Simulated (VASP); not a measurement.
# Co (Fd-3m) in VASP: notebook

Runs on Co. Level: PBE. Tasks: single point.

All numbers are computed with VASP 6.6.1; they aren't measurements. Logs are shortened: lines on timing, memory, paths and dates and some standing lists are left out, and cuts for length are marked.

### 1 The cell of the first run

It takes space group Fd-3m (No. 227, cubic). Conventional cell: a = 4.627 Å, b = 4.627 Å, c = 4.627 Å, α = 90.00°, β = 90.00°, γ = 90.00°. Within 2.7 Å of Co (site symmetry -43m) lie 4 Co at 2.00 Å.

This isn't the form of Co at room conditions, which is hcp.

### 2 Single point, PBE, collinear spin, ferromagnetic start

INCAR reads:

```
PREC     = Accurate       # precision mode
ENCUT    = 690            # plane-wave cutoff, eV
EDIFF    = 1E-6           # SCF threshold, eV
ISMEAR   = 0              # smearing method
SIGMA    = 0.1            # smearing width, eV
LREAL    = F              # projectors in reciprocal space
LASPH    = T              # aspherical terms in the spheres
NELM     = 200            # most SCF steps
ALGO     = Normal         # electronic algorithm
ISIF     = 2              # what is computed and relaxed
LWAVE    = F              # write WAVECAR
LCHARG   = T              # write CHGCAR
ISPIN    = 2              # spin polarisation
MAGMOM   = 3 3            # initial moments
LORBIT   = 11             # projections on sites
LMAXMIX  = 4              # l up to which the mixer works
GGA      = PE             # functional
LELF     = T              # ELF
LVHAR    = T            
NBANDS   = 28             # bands
GGA_COMPAT= F
```

KPOINTS reads:

```
Automatic mesh
0
Gamma
  6 6 6
```

POSCAR reads:

```
Co
1.0
    0.0000000000      2.3137151500      2.3137151500
    2.3137151500      0.0000000000      2.3137151500
    2.3137151500      2.3137151500      0.0000000000
Co
2
Direct
    0.5000000000      0.5000000000      0.5000000000
    0.7500000000      0.7500000000      0.7500000000
```

Potentials or basis: VASP PAW PBE potentials, release 64 (Co_sv).

Command:

```bash
> cat potpaw_PBE.64/Co_sv/POTCAR > POTCAR
> mpirun -np 1 vasp_std > vasp.out
```

OUTCAR:

```text
PREC = Accurate
   ENCUT = 690
   EDIFF = 1E-6
   ISMEAR = 0
   LREAL = F
   LASPH = T
   NELM = 200
   ISIF = 2
   ISPIN = 2
   LORBIT = 11
   GGA = PE

 ion  position               nearest neighbor table
   1  0.500  0.500  0.500-   2 2.00   2 2.00   2 2.00   2 2.00
   2  0.750  0.750  0.750-   1 2.00   1 2.00   1 2.00   1 2.00

  LATTYP: Found a face centered cubic cell.
 ALAT       =     4.6274303000

  Lattice vectors:

 A1 = (   0.0000000000,   2.3137151500,   2.3137151500)
 A2 = (   2.3137151500,   0.0000000000,   2.3137151500)
 A3 = (   2.3137151500,   2.3137151500,   0.0000000000)

Analysis of symmetry for initial positions (statically):
=====================================================================
 Subroutine PRICEL returns:
 Original cell was already a primitive cell.

 Routine SETGRP: Setting up the symmetry group for a
 face centered cubic supercell.

 Subroutine GETGRP returns: Found 48 space group operations
 (whereof 24 operations were pure point group operations)
 out of a pool of 48 trial point group operations.

The static configuration has the point symmetry T_d .
 The point group associated with its full space group is O_h .

Analysis of symmetry for dynamics (positions and initial velocities):
=====================================================================
 Subroutine PRICEL returns:
 Original cell was already a primitive cell.

 Routine SETGRP: Setting up the symmetry group for a
 face centered cubic supercell.

 Subroutine GETGRP returns: Found 48 space group operations
 (whereof 24 operations were pure point group operations)
 out of a pool of 48 trial point group operations.

The dynamic configuration has the point symmetry T_d .
 The point group associated with its full space group is O_h .

Analysis of structural, dynamic, and magnetic symmetry:
=====================================================================
 Subroutine PRICEL returns:
 Original cell was already a primitive cell.

 Routine SETGRP: Setting up the symmetry group for a
 face centered cubic supercell.

 Subroutine GETGRP returns: Found 48 space group operations
 (whereof 24 operations were pure point group operations)
 out of a pool of 48 trial point group operations.

The overall configuration has the point symmetry T_d .
 The point group associated with its full space group is O_h .

 Subroutine INISYM returns: Found 48 space group operations
[... 108 lines left out ...]
     AMIX_MAG =   1.60;   BMIX_MAG =  1.00
  volume/ion in A,a.u.               =      12.39        83.58
  Fermi-wavevector in a.u.,A,eV,Ry     =   1.819343  3.438060 45.035405  3.310009
  Thomas-Fermi vector in A             =   2.876148
   LORBIT       =     11    0 simple, 1 ext, 2 COOP (PROOUT), +10 PAW based schemes
   GGA     = PE    functional components
   LHFCALC =     F    Hartree Fock is set to
   AEXX    =    0.0000 exact exchange contribution
   IVDW    =     0    specifies the selected vdW correction
   LEPSILON=     F    determine dielectric tensor
   LRPA    =     F    only Hartree local field effects (RPA)
 spin polarized calculation
 Gauss-broadening in eV      SIGMA  =   0.10
  energy-cutoff  :      690.00
  volume of cell :       24.77
 maximum number of plane-waves:      1034
   NGX = 13   NGY = 13   NGZ = 13

 number of electron      33.9999976 magnetization       0.0057710

 number of electron      33.9999976 magnetization      -0.0006081

 Free energy of the ion-electron system (eV)
  ---------------------------------------------------
  ext. energy  EPLUGINS =         0.00000000
  ---------------------------------------------------
  free energy    TOTEN  =       -11.05044115 eV

  energy without entropy =      -11.03746798  energy(sigma->0) =      -11.04395456

 E-fermi :  10.2146     XC(G=0): -12.7582

 val. band max:       10.1377154296   @ k =   0.5000   0.3333   0.1667
 cond. band min:      10.2477254377   @ k =  -0.1667   0.1667   0.0000
 fundamental gap:      0.1100100080
 Fermi energy:        10.2145954751

 spin component 1

 k-point     1 :       0.0000    0.0000    0.0000
  band No.  band energies     occupation
      1     -85.5739      1.00000
      2     -85.1113      1.00000
      3     -48.9997      1.00000
      4     -48.9997      1.00000
      5     -48.9997      1.00000
      6     -48.3280      1.00000
[... 485 lines left out ...]
     27      38.7415      0.00000
     28      38.7457      0.00000
 Fermi energy:        10.2145954751

 spin component 2

 k-point     1 :       0.0000    0.0000    0.0000
  band No.  band energies     occupation
      1     -85.5743      1.00000
      2     -85.1118      1.00000
      3     -49.0002      1.00000
      4     -49.0002      1.00000
      5     -49.0002      1.00000
      6     -48.3284      1.00000
[... 485 lines left out ...]
     27      38.7416      0.00000
     28      38.7477      0.00000

------------------------ aborting loop because EDIFF is reached ----------------------------------------

  FORCE on cell =-STRESS in cart. coord.  units (eV):
  Direction    XX          YY          ZZ          XY          YZ          ZX
  --------------------------------------------------------------------------------------
  -------------------------------------------------------------------------------------
  Total        5.5591701      5.5591701      5.5591701      0.0000000      0.0000000     -0.0000000
  in kB      359.5513130    359.5513130    359.5513130      0.0000000      0.0000000     -0.0000000
  external PRESSURE =     359.5513130 kB  Pullay stress =       0.0000000 kB

 VOLUME and BASIS-vectors are now :
 -----------------------------------------------------------------------------
  energy-cutoff  :      690.00
  volume of cell :       24.77
      direct lattice vectors                 reciprocal lattice vectors
     0.000000000  2.313715150  2.313715150    -0.216102661  0.216102661  0.216102661
     2.313715150  0.000000000  2.313715150     0.216102661 -0.216102661  0.216102661
     2.313715150  2.313715150  0.000000000     0.216102661  0.216102661 -0.216102661

 POSITION                                       TOTAL-FORCE (eV/Angst)
 -----------------------------------------------------------------------------------
      2.31372      2.31372      2.31372        -0.000000     -0.000000     -0.000000
      3.47057      3.47057      3.47057         0.000000      0.000000      0.000000
 -----------------------------------------------------------------------------------
    total drift:                                0.000000      0.000000      0.000000

  FREE ENERGIE OF THE ION-ELECTRON SYSTEM (eV)
  ---------------------------------------------------
  free  energy   TOTEN  =       -11.0504411462 eV

  energy  without entropy=      -11.0374679795  energy(sigma->0) =      -11.04395456

 total charge

# of ion       s       p       d       tot
------------------------------------------
    1        2.329   6.132   6.868  15.329
    2        2.329   6.132   6.868  15.329
--------------------------------------------------
tot          4.658  12.264  13.737  30.659

 magnetization (x)

# of ion       s       p       d       tot
------------------------------------------
    1        0.000   0.000  -0.000  -0.000
    2        0.000   0.000  -0.000  -0.000
--------------------------------------------------
tot          0.000   0.000  -0.001  -0.001
```

Wall time 29 s (1 thread of AMD EPYC 9R45 (Zen 5), shared host); peak memory 0.14 GiB.

What came out:

```yaml
Free_energy: -11.0504 eV
Pressure: 36.0 GPa
Band_gap_on_the_k_mesh: zero (filled and empty bands overlap)
Net_moment: 0.00 μB per cell
Valence_electrons_inside_the_program's_atomic_spheres: Co 15.33
```

Levels at points of the mesh, in eV from the Fermi level:
Spin up:
```tsv
k point	band 13	band 14	band 15	band 16	band 17	band 18	band 19	band 20	band 21	band 22
(0.00, 0.00, 0.00)	-3.59	-3.59	-1.35	-1.35	-1.35	0.40	0.40	15.03	15.03	15.03
(0.50, 0.00, 0.00)	-3.63	-3.63	-1.93	-0.74	-0.74	0.13	0.13	1.88	11.20	11.20
(0.50, 0.50, 0.00)	-2.29	-2.29	-1.74	-1.74	0.34	0.34	2.18	2.18	5.32	5.32
```
Spin down:
| k point | band 14 | band 15 | band 16 | band 17 | band 18 | band 19 | band 20 | band 21 |
| --- | --- | --- | --- | --- | --- | --- | --- | --- |
| (0.00, 0.00, 0.00) | -3.59 | -1.35 | -1.35 | -1.35 | 0.40 | 0.40 | 15.03 | 15.03 |
| (0.50, 0.00, 0.00) | -3.63 | -1.93 | -0.74 | -0.74 | 0.13 | 0.13 | 1.88 | 11.20 |
| (0.50, 0.50, 0.00) | -2.29 | -1.74 | -1.74 | 0.34 | 0.34 | 2.18 | 2.18 | 5.32 |

Caveat: the k points lie up to 0.39 Å⁻¹ apart, too coarse for converged energies and pressures of a metal; the moments typed at the start vanished in this run.

### 3 Single point, PBE

This run uses another cell than the first one, of 14.83 Å³/atom.

INCAR reads:

```
PREC = Accurate
ENCUT = 690
EDIFF = 1E-6
ISMEAR = 0
SIGMA = 0.1
LREAL = F
LASPH = T
NELM = 120
ALGO = Normal
ISIF = 2
LWAVE = F
LCHARG = F
GGA = PE
NBANDS = 24
GGA_COMPAT = F
```

KPOINTS reads:

```
regular mesh
0
Gamma
  6 6 6
```

POSCAR reads:

```
Co
1.0
    0.0000000000      2.4569789975      2.4569789975
    2.4569789975      0.0000000000      2.4569789975
    2.4569789975      2.4569789975      0.0000000000
Co
2
Direct
    0.5000000000      0.5000000000      0.5000000000
    0.7500000000      0.7500000000      0.7500000000
```

Potentials or basis: VASP PAW PBE potentials, release 64 (Co_sv).

Command:

```bash
> cat potpaw_PBE.64/Co_sv/POTCAR > POTCAR
> mpirun -np 1 vasp_std > vasp.out
```

Wall time 8.2 s (1 thread of Intel Xeon 6975P-C (Granite Rapids), shared host); peak memory 0.16 GiB.

Results (log left out):

```
Free energy            : -11.5345 eV
Pressure               : -0.4 GPa
Band gap on the k mesh : zero (bands 17 and 18 overlap by 0.69 eV)
```

Levels at points of the mesh, in eV from the Fermi level:
| k point | band 15 | band 16 | band 17 | band 18 | band 19 | band 20 |
| --- | --- | --- | --- | --- | --- | --- |
| (0.00, 0.00, 0.00) | -1.06 | -1.06 | -1.06 | 0.28 | 0.28 | 13.25 |
| (0.50, 0.00, 0.00) | -1.56 | -0.60 | -0.60 | 0.08 | 0.08 | 1.46 |
| (0.50, 0.50, 0.00) | -1.34 | -1.34 | 0.25 | 0.25 | 1.84 | 1.84 |

Caveat: the k points lie up to 0.37 Å⁻¹ apart, too coarse for converged energies and pressures of a metal; the run has no spin polarisation. Spin polarisation is off, so any magnetic state and its effect on volume and gap are missing.

The gap in the log of VASP goes by the Fermi energy; the results here count the filled bands.